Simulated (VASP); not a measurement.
Wanted: the native input for a VASP 6.6.1 run.

* Task: single point
* Functional: PBE
* Potentials or basis: VASP PAW PBE potentials, release 64 (Ir, Bi_d)
* Cutoff: 500 eV
* k mesh: 10 × 10 × 10
* Occupations: gaussian, width 0.05 eV
* Spin: no spin polarisation
* Dipole correction: no
* Further INCAR settings: ALGO = Normal; EDIFF = 1e-06; NBANDS = 19

The structure of BiIr lies in POSCAR:

```
BiIr
1.0
    0.0306747697      3.0674769725      3.0674769725
    3.0674769725      0.0306747697      3.0674769725
    3.0981517422      3.0981517422      0.0000000000
Ir Bi
1 1
Direct
    0.0000000000      0.0000000000      0.0000000000
    0.2500000000      0.2500000000      0.2500000000
```

The input as run:

INCAR

```
PREC = Accurate
ENCUT = 500
EDIFF = 1E-6
ISMEAR = 0
SIGMA = 0.05
LREAL = F
LASPH = T
NELM = 120
ALGO = Normal
ISIF = 2
LWAVE = F
LCHARG = F
GGA = PE
NBANDS = 19
GGA_COMPAT = F
```

KPOINTS

```
regular mesh
0
Gamma
  10 10 10
```

Potentials or basis: VASP PAW PBE potentials, release 64 (Ir, Bi_d).

Run with:

```bash
$ cat potpaw_PBE.64/Ir/POTCAR potpaw_PBE.64/Bi_d/POTCAR > POTCAR
$ mpirun -np 1 vasp_std > vasp.out
```

It gave:

| Quantity | Value |
| --- | --- |
| Pressure | 0.1 GPa |
| Largest force | 0.279 eV/Å |
| Band gap on the k mesh | zero (bands 12 and 13 overlap by 2.80 eV) |

Caveat: spin-orbit coupling is left out, which moves the levels of the heavy elements.

Run time: 41 s on 1 thread of Intel(R) Xeon(R) 6975P-C (Granite Rapids), on a shared host, peak memory 0.31 GiB.
